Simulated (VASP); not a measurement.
## SbP: vibrations by perturbation theory with PBE

The system is SbP.

```
Sb P
1.0
     0.00000    2.95360    2.95360
     2.95360    0.00000    2.95360
     2.95360    2.95360    0.00000
Sb P
1 1
Direct
  0.00000 0.00000 0.00000
  0.25000 0.25000 0.25000
```

```yaml
Program: VASP 6.6.1
Task: vibrations by perturbation theory
Functional: PBE
Potentials_or_basis: VASP PAW PBE potentials, release 64 (Sb, P)
Cutoff: 520 eV
k_mesh: 12 × 12 × 12
Occupations: fermi-dirac, width 0.15 eV
Spin: no spin polarisation
Dipole_correction: no
Further_INCAR_settings: ALGO = Normal; EDIFF = 1e-08; NBANDS = 12; IBRION = 8; NSW = 1
```

| Quantity | Value |
| --- | --- |
| Highest phonon frequency at Γ | 274 cm⁻¹ |

Phonon frequencies in cm⁻¹ (negative: imaginary):
```
              q point        frequencies
(0.000, 0.000, 0.000)  0 0 0 274 274 274
```

Run time: 10 min on 1 thread of Oxide Virtual Turin-like Processor (shared host), peak memory 0.46 GiB.

Caveat: the cell stands under pressure or tension, which shifts response properties.
